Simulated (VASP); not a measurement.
Write the native input for VASP 6.6.1 that does the following.

```
Task                               : single point
Functional                         : HSE06
Potentials or basis                : VASP PAW PBE potentials, release 64 (Zn, Se)
Cutoff                             : 520 eV
k mesh                             : 6 × 6 × 6
Occupations                        : gaussian, width 0.01 eV
Spin                               : no spin polarisation
Dipole correction                  : no
Grid for exact exchange (PRECFOCK) : Normal
Further INCAR settings             : ALGO = Normal; EDIFF = 1e-07; NBANDS = 16
Share of exact exchange            : 0.25
Screening parameter                : 0.2079 1/Å
```

ZnSe:

```
CELL_PARAMETERS angstrom
0.00000 2.83242 2.83242
2.66927 0.00000 2.83242
2.66927 2.83242 0.00000
ATOMIC_POSITIONS crystal
Zn 0.00000 0.00000 0.00000
Se 0.25000 0.25000 0.25000
```

This cell differs from its parent crystal: uniaxial x strain -5.8%.

The input as run:

POSCAR

```
ZnSe
1.0
    0.0000000000      2.8324206805      2.8324206805
    2.6692732493      0.0000000000      2.8324206805
    2.6692732493      2.8324206805      0.0000000000
Zn Se
1 1
Direct
    0.0000000000      0.0000000000      0.0000000000
    0.2500000000      0.2500000000      0.2500000000
```

INCAR.step1

```
SYSTEM = ZnSe
ALGO = Normal
EDIFF = 1E-5
ENCUT = 520
GGA = PE
ISIF = 2
ISMEAR = 0
KPAR = 2
LASPH = .TRUE.
LCHARG = .FALSE.
LREAL = .FALSE.
LWAVE = .TRUE.
NBANDS = 16
NELM = 60
PREC = Accurate
SIGMA = 0.01
```

INCAR.step2

```
SYSTEM = ZnSe
ALGO = Normal
EDIFF = 1E-7
ENCUT = 520
GGA = PE
HFSCREEN = 0.2079
ISIF = 2
ISMEAR = 0
ISTART = 1
KPAR = 2
LASPH = .TRUE.
LCHARG = .FALSE.
LHFCALC = .TRUE.
LREAL = .FALSE.
LWAVE = .FALSE.
NBANDS = 16
NELM = 60
PREC = Accurate
PRECFOCK = Normal
SIGMA = 0.01
```

KPOINTS

```
k-points
0
G
  6 6 6
  0 0 0
```

Potentials or basis: VASP PAW PBE potentials, release 64 (Zn, Se).

Command:

```console
$ cat potpaw_PBE.64/Zn/POTCAR potpaw_PBE.64/Se/POTCAR > POTCAR
$ cp INCAR.step1 INCAR
$ mpirun -np 2 vasp_std > vasp.out
$ cp INCAR.step2 INCAR
$ mpirun -np 2 vasp_std > vasp.out
```

Results of the run:

| Quantity | Value |
| --- | --- |
| Pressure | 5.8 GPa |
| Band gap on the k mesh | 2.53 eV |

Caveat: the cell differs from its parent crystal (uniaxial x strain -5.8%); the cell stands under pressure; the PAW data sets were made with another functional, which shifts forces and pressure a little.

Wall time 29 min on 2 MPI ranks on Intel(R) Xeon(R) 6975P-C (Granite Rapids), with other jobs on the host, peak memory 0.28 GiB a rank.
